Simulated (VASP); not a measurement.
Write the native input for VASP 6.6.1 that does the following.

- Task: single point
- Functional: RPBE
- Potentials or basis: VASP PAW PBE potentials, release 64 (Cd, Te)
- Cutoff: 500 eV
- k mesh: 6 × 6 × 6
- Occupations: gaussian, width 0.02 eV
- Spin: no spin polarisation
- Dipole correction: no
- Further INCAR settings: ALGO = Normal; EDIFF = 1e-06; NBANDS = 16

The structure of CdTe lies in POSCAR:

```
CdTe
1.0
    0.0000000000      3.3603363962      3.3603363962
    3.3603363962      0.0000000000      3.3603363962
    3.3603363962      3.3603363962      0.0000000000
Cd Te
1 1
Direct
    0.0000000000      0.0000000000      0.0000000000
    0.7500000000      0.7500000000      0.7500000000
```

One way to write it, as run:

INCAR

```
SYSTEM = CdTe
ALGO = Normal
EDIFF = 1E-6
ENCUT = 500
GGA = RP
GGA_COMPAT = .FALSE.
ISIF = 2
ISMEAR = 0
LASPH = .TRUE.
LCHARG = .FALSE.
LREAL = .FALSE.
LWAVE = .FALSE.
NBANDS = 16
NELM = 120
PREC = Accurate
SIGMA = 0.02
```

KPOINTS

```
k-points
0
G
  6 6 6
  0 0 0
```

Potentials or basis: VASP PAW PBE potentials, release 64 (Cd, Te).

Launch:

```console
$ cat potpaw_PBE.64/Cd/POTCAR potpaw_PBE.64/Te/POTCAR > POTCAR
$ mpirun -np 1 vasp_std > vasp.out
```

Results of the run:

- Pressure: 0.1 GPa
- Band gap on the k mesh: 0.59 eV

Caveat: semilocal functionals underestimate gaps, and a narrow one can read as zero; the PAW data sets were made with another functional, which shifts forces and pressure a little; spin-orbit coupling is left out, which moves the levels of the heavy elements.

Run time: 21 s on 1 thread of Intel Xeon 8481C (shared host), peak memory 0.21 GiB.
